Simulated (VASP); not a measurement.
# Y2CdO4 (I4/mmm) in VASP: further runs

Runs on Y2CdO4. Level: PBE. Tasks: single point.

Everything below comes from runs of VASP 6.6.1. Logs are shortened: lines on timing, memory, paths and dates and some standing lists are left out, and cuts for length are marked.

## (1) The cell of the first run

The structure is tetragonal, space group I4/mmm (No. 139). Conventional cell: a = 4.132 Å, b = 4.132 Å, c = 11.553 Å, α = 90.00°, β = 90.00°, γ = 90.00°. Y (site symmetry 4mm) has 8 O at 2.34 to 2.74 Å within 3.1 Å. Within 2.7 Å of Cd (site symmetry 4/mmm) lie 4 O at 2.07 Å. O (site symmetry mmm) has 2 Cd at 2.07 Å and 4 Y at 2.74 Å and 6 O at 2.89 to 2.92 Å within 3.0 Å. O (site symmetry -4m2) has 4 Y at 2.34 Å and 6 O at 2.89 to 2.92 Å within 3.1 Å.

The cell was generated, and may not be a known phase.

## (2) Single point, PBE

The input, INCAR:

```
SYSTEM = Y2CdO4
ALGO = Normal
EDIFF = 1E-6
ENCUT = 600
GGA = PE
GGA_COMPAT = .FALSE.
ISIF = 2
ISMEAR = 0
LASPH = .TRUE.
LCHARG = .FALSE.
LREAL = .FALSE.
LWAVE = .FALSE.
NBANDS = 38
NELM = 120
PREC = Accurate
SIGMA = 0.15
```

The input, KPOINTS:

```
k-points
0
G
  4 4 4
  0 0 0
```

The input, POSCAR:

```
Y2CdO4
1.0
   -2.0658751710      2.0658751710      5.7766935772
    2.0658751710     -2.0658751710      5.7766935772
    2.0658751710      2.0658751710     -5.7766935772
Y Cd O
2 1 4
Direct
    0.3442272475      0.3442272475      0.0000000000
    0.6557727525      0.6557727525      0.0000000000
    0.0000000000      0.0000000000      0.0000000000
    0.5000000000      0.0000000000      0.5000000000
    0.0000000000      0.5000000000      0.5000000000
    0.7500000000      0.2500000000      0.5000000000
    0.2500000000      0.7500000000      0.5000000000
```

Potentials or basis: VASP PAW PBE potentials, release 64 (Y_sv, Cd, O).

The run is started by

```bash
> cat potpaw_PBE.64/Y_sv/POTCAR potpaw_PBE.64/Cd/POTCAR potpaw_PBE.64/O/POTCAR > POTCAR
> mpirun -np 1 vasp_std > vasp.out
```

OUTCAR:

```text
SYSTEM = Y2CdO4
   EDIFF = 1E-6
   ENCUT = 600
   GGA = PE
   ISIF = 2
   ISMEAR = 0
   LASPH = .TRUE.
   LREAL = .FALSE.
   NELM = 120
   PREC = Accurate

 ion  position               nearest neighbor table
   1  0.344  0.344  0.000-   6 2.34   7 2.34   7 2.34   6 2.34   4 2.74   5 2.74   5 2.74   4 2.74
                             3 3.43   3 3.43   3 3.43   3 3.43   2 3.60   2 3.64   2 3.64   2 3.64
   2  0.656  0.656  0.000-   7 2.34   6 2.34   6 2.34   7 2.34   4 2.74   5 2.74   4 2.74   5 2.74
                             3 3.43   3 3.43   3 3.43   3 3.43   1 3.60   1 3.64   1 3.64   1 3.64
   3  0.000  0.000  0.000-   4 2.07   5 2.07   5 2.07   4 2.07   2 3.43   2 3.43   2 3.43   1 3.43
                             2 3.43   1 3.43   1 3.43   1 3.43   1 3.98   2 3.98
   4  0.500  0.000  0.500-   3 2.07   3 2.07   2 2.74   2 2.74   1 2.74   1 2.74
   5  0.000  0.500  0.500-   3 2.07   3 2.07   2 2.74   2 2.74   1 2.74   1 2.74
   6  0.750  0.250  0.500-   1 2.34   2 2.34   1 2.34   2 2.34
   7  0.250  0.750  0.500-   1 2.34   2 2.34   1 2.34   2 2.34

  LATTYP: Found a body centered tetragonal cell.
 ALAT       =     4.1317503420
 C/A-ratio  =     2.7962452225

  Lattice vectors:

 A1 = (  -2.0658751710,   2.0658751710,   5.7766935772)
 A2 = (   2.0658751710,  -2.0658751710,   5.7766935772)
 A3 = (   2.0658751710,   2.0658751710,  -5.7766935772)

Analysis of symmetry for initial positions (statically):
=====================================================================
 Subroutine PRICEL returns:
 Original cell was already a primitive cell.

 Routine SETGRP: Setting up the symmetry group for a
 body centered tetragonal supercell.

 Subroutine GETGRP returns: Found 16 space group operations
 (whereof 16 operations were pure point group operations)
 out of a pool of 16 trial point group operations.

The static configuration has the point symmetry D_4h.

Analysis of symmetry for dynamics (positions and initial velocities):
=====================================================================
 Subroutine PRICEL returns:
 Original cell was already a primitive cell.

 Routine SETGRP: Setting up the symmetry group for a
 body centered tetragonal supercell.

 Subroutine GETGRP returns: Found 16 space group operations
 (whereof 16 operations were pure point group operations)
 out of a pool of 16 trial point group operations.

The dynamic configuration has the point symmetry D_4h.

 Subroutine INISYM returns: Found 16 space group operations
 (whereof 16 operations are pure point group operations),
 and found     1 'primitive' translations

----------------------------------------------------------------------------------------

                                     Primitive cell

  volume of cell :      98.6160

  direct lattice vectors                    reciprocal lattice vectors
    -2.065875171  2.065875171  5.776693577     0.000000000  0.242028176  0.086554704
     2.065875171 -2.065875171  5.776693577     0.242028176  0.000000000  0.086554704
     2.065875171  2.065875171 -5.776693577     0.242028176  0.242028176  0.000000000

  length of vectors
     6.473474270  6.473474270  6.473474270     0.257039598  0.257039598  0.342279529

  position of ions in fractional coordinates (direct lattice)
     0.344227248  0.344227248  0.000000000
     0.655772752  0.655772752  0.000000000
     0.000000000  0.000000000  0.000000000
     0.500000000  0.000000000  0.500000000
     0.000000000  0.500000000  0.500000000
     0.750000000  0.250000000  0.500000000
     0.250000000  0.750000000  0.500000000

  ion indices of the primitive-cell ions
   primitive index   ion index
                 1           1
                 2           2
                 3           3
                 4           4
                 5           5
                 6           6
                 7           7

----------------------------------------------------------------------------------------

 KPOINTS: k-points

Automatic generation of k-mesh.
 Grid dimensions read from file:
 generate k-points for:    4    4    4

 Generating k-lattice:

  Cartesian coordinates                     Fractional coordinates (reciprocal lattice)
     0.000000000  0.060507044  0.021638676     0.250000000  0.000000000  0.000000000
     0.060507044  0.000000000  0.021638676     0.000000000  0.250000000  0.000000000
     0.060507044  0.060507044  0.000000000     0.000000000  0.000000000  0.250000000

  Length of vectors
     0.064259899  0.064259899  0.085569882

  Shift w.r.t. Gamma in fractional coordinates (k-lattice)
     0.000000000  0.000000000  0.000000000

 Subroutine IBZKPT returns following result:
 ===========================================

 Found     13 irreducible k-points:

 Following reciprocal coordinates:
            Coordinates               Weight
  0.000000  0.000000  0.000000      1.000000
  0.250000  0.000000  0.000000      8.000000
  0.500000  0.000000  0.000000      4.000000
  0.250000  0.250000  0.000000      8.000000
  0.500000  0.250000 -0.000000     16.000000
 -0.250000  0.250000  0.000000      4.000000
  0.500000  0.500000  0.000000      2.000000
  0.250000  0.250000  0.250000      2.000000
 -0.250000  0.250000  0.250000      4.000000
  0.500000  0.500000  0.250000      4.000000
 -0.250000  0.500000  0.250000      8.000000
 -0.250000 -0.250000  0.250000      2.000000
  0.500000  0.500000  0.500000      1.000000
   k-points           NKPTS =     13   k-points in BZ     NKDIM =     13   number of bands    NBANDS=     38
   number of dos      NEDOS =    301   number of ions     NIONS =      7
   total plane-waves  NPLWV = 157464
   dimension x,y,z NGX =    54 NGY =   54 NGZ =   54
   dimension x,y,z NGXF=   108 NGYF=  108 NGZF=  108
   ions per type =               2   1   4
   NGX,Y,Z   is equivalent  to a cutoff of  13.87, 13.87, 13.87 a.u.
   NGXF,Y,Z  is equivalent  to a cutoff of  27.74, 27.74, 27.74 a.u.
 SYSTEM =  Y2CdO4
   PREC   = accura    normal or accurate (medium, high low for compatibility)
   ISTART =      0    job   : 0-new  1-cont  2-samecut
   ICHARG =      2    charge: 1-file 2-atom 10-const
   ISPIN  =      1    spin polarized calculation?
   LNONCOLLINEAR =      F non collinear calculations
   LSORBIT =      F    spin-orbit coupling
   LASPH  =      T    aspherical Exc in radial PAW
   ENCUT  =  600.0 eV  44.10 Ry    6.64 a.u.  12.93 12.93 12.93*2*pi/ulx,y,z
   NELM   =    120;   NELMIN=  2; NELMDL= -5     # of ELM steps
   EDIFF  = 0.1E-05   stopping-criterion for ELM
   LREAL  =      F    real-space projection
   EDIFFG = 0.1E-04   stopping-criterion for IOM
   NSW    =      0    number of steps for IOM
   IBRION =     -1    ionic relax: 0-MD 1-quasi-New 2-CG
   NFREE  =      0    steps in history (QN), initial steepest desc. (CG)
   ISIF   =      2    stress and relaxation
   ISYM   =      2    0-nonsym 1-usesym 2-fastsym
   POTIM  = 0.5000    time-step for ionic-motion
   TEBEG  =    0.0;   TEEND  =   0.0 temperature during run
   PSTRESS=    0.0 pullay stress
   NELECT =      58.0000    total number of electrons
   NUPDOWN=      -1.0000    fix difference up-down
   EMIN   =  10.00;   EMAX   =-10.00  energy-range for DOS
   EFERMI =   0.00;   METHOD = LEGACY
   ISMEAR =     0;   SIGMA  =   0.15  broadening in eV -4-tet -1-fermi 0-gaus
   EFERMI_NEDOS =   21; number of points for ismear=-14 and -15
   IALGO  =     38    algorithm
   IMIX   =      4    mixing-type and parameters
     AMIX     =   0.40;   BMIX     =  1.00
     AMIX_MAG =   1.60;   BMIX_MAG =  1.00
  volume/ion in A,a.u.               =      14.09        95.07
  Fermi-wavevector in a.u.,A,eV,Ry     =   1.371624  2.591993 25.597345  1.881352
  Thomas-Fermi vector in A             =   2.497304
   LORBIT       =      0    0 simple, 1 ext, 2 COOP (PROOUT), +10 PAW based schemes
   GGA     = PE    functional components
   LHFCALC =     F    Hartree Fock is set to
   AEXX    =    0.0000 exact exchange contribution
   IVDW    =     0    specifies the selected vdW correction
   LEPSILON=     F    determine dielectric tensor
   LRPA    =     F    only Hartree local field effects (RPA)
 non-spin polarized calculation
 Gauss-broadening in eV      SIGMA  =   0.15
  energy-cutoff  :      600.00
  volume of cell :       98.62
 maximum number of plane-waves:      3308
 NGX is ok and might be reduce to    54

 number of electron      58.0000000 magnetization

 Free energy of the ion-electron system (eV)
  ---------------------------------------------------
  ext. energy  EPLUGINS =         0.00000000
  ---------------------------------------------------
  free energy    TOTEN  =       -51.24057389 eV

  energy without entropy =      -51.23594088  energy(sigma->0) =      -51.23825739

 E-fermi :   4.7543     XC(G=0): -10.8616

 val. band max:        4.6679200276   @ k =   0.5000   0.5000   0.0000
 cond. band min:       5.2053669961   @ k =  -0.2500  -0.2500   0.2500
 fundamental gap:      0.5374469685
 Fermi energy:         4.7542632146

 k-point     1 :       0.0000    0.0000    0.0000
  band No.  band energies     occupation
      1     -38.5601      2.00000
      2     -38.5028      2.00000
      3     -19.0342      2.00000
      4     -18.5391      2.00000
      5     -18.5391      2.00000
      6     -18.4171      2.00000
[... 30 lines left out ...]
     37       9.8825      0.00000
     38      10.2453      0.00000

 k-point     2 :       0.2500    0.0000    0.0000
  band No.  band energies     occupation
      1     -38.5493      2.00000
      2     -38.5081      2.00000
      3     -18.9998      2.00000
      4     -18.7264      2.00000
      5     -18.5141      2.00000
      6     -18.5066      2.00000
[... 30 lines left out ...]
     37       9.6057      0.00000
     38       9.8776      0.00000
[... 408 lines left out ...]
     37       9.4803      0.00000
     38       9.4803      0.00000

 k-point    13 :       0.5000    0.5000    0.5000
  band No.  band energies     occupation
      1     -38.5492      2.00000
      2     -38.5138      2.00000
      3     -18.8499      2.00000
      4     -18.6465      2.00000
      5     -18.5584      2.00000
      6     -18.5584      2.00000
[... 30 lines left out ...]
     37       9.3915      0.00000
     38       9.3915      0.00000

------------------------ aborting loop because EDIFF is reached ----------------------------------------

  FORCE on cell =-STRESS in cart. coord.  units (eV):
  Direction    XX          YY          ZZ          XY          YZ          ZX
  --------------------------------------------------------------------------------------
  -------------------------------------------------------------------------------------
  Total        0.8004486      0.8004486     -0.2802240      0.0000000      0.0000000      0.0000000
  in kB       13.0045861     13.0045861     -4.5526939      0.0000000      0.0000000      0.0000000
  external PRESSURE =       7.1521595 kB  Pullay stress =       0.0000000 kB

 VOLUME and BASIS-vectors are now :
 -----------------------------------------------------------------------------
  energy-cutoff  :      600.00
  volume of cell :       98.62
      direct lattice vectors                 reciprocal lattice vectors
    -2.065875171  2.065875171  5.776693577     0.000000000  0.242028176  0.086554704
     2.065875171 -2.065875171  5.776693577     0.242028176  0.000000000  0.086554704
     2.065875171  2.065875171 -5.776693577     0.242028176  0.242028176  0.000000000

 POSITION                                       TOTAL-FORCE (eV/Angst)
 -----------------------------------------------------------------------------------
      0.00000      0.00000      3.97699        -0.000000     -0.000000      0.020830
      0.00000      0.00000      7.57640         0.000000      0.000000     -0.020830
      0.00000      0.00000      0.00000         0.000000      0.000000      0.000000
      0.00000      2.06588      0.00000         0.000000      0.000000      0.000000
      2.06588      0.00000      0.00000         0.000000      0.000000      0.000000
      0.00000      2.06588      2.88835         0.000000      0.000000     -0.000000
      2.06588      0.00000      2.88835         0.000000      0.000000      0.000000
 -----------------------------------------------------------------------------------
    total drift:                                0.000000      0.000000     -0.000000

  FREE ENERGIE OF THE ION-ELECTRON SYSTEM (eV)
  ---------------------------------------------------
  free  energy   TOTEN  =       -51.2405738896 eV

  energy  without entropy=      -51.2359408842  energy(sigma->0) =      -51.23825739
```

Wall time 2.8 min (1 thread of Intel Xeon 8481C, shared host); peak memory 0.43 GiB.

What came out:

```
Free energy            : -51.2406 eV
Pressure               : 0.7 GPa
Largest force          : 0.021 eV/Å
Band gap on the k mesh : zero (bands 29 and 30 overlap by 0.02 eV)
```

Forces in eV/Å, atoms in the order of the input:
```
Y    0.000  0.000  0.021
Y    0.000  0.000 -0.021
Cd   0.000  0.000  0.000
O    0.000  0.000  0.000
O    0.000  0.000  0.000
O    0.000  0.000  0.000
O    0.000  0.000  0.000
```

Levels at points of the mesh, in eV from the Fermi level:
| k point | band 27 | band 28 | band 29 | band 30 | band 31 | band 32 |
| --- | --- | --- | --- | --- | --- | --- |
| (0.00, 0.00, 0.00) | -3.12 | -3.12 | -3.06 | -0.10 | 1.64 | 2.05 |
| (0.50, 0.00, 0.00) | -3.50 | -3.33 | -2.62 | 1.63 | 2.50 | 3.04 |
| (0.50, 0.50, 0.00) | -2.58 | -2.53 | -0.09 | 0.66 | 1.93 | 2.65 |
| (0.50, 0.50, 0.50) | -3.17 | -3.17 | -2.41 | 1.06 | 1.66 | 2.10 |

Caveat: the k points lie up to 0.40 Å⁻¹ apart; semilocal functionals underestimate gaps, and a narrow one can read as zero.

[end of part 1 of 2]

The gap in the log of VASP goes by the Fermi energy; the results here count the filled bands.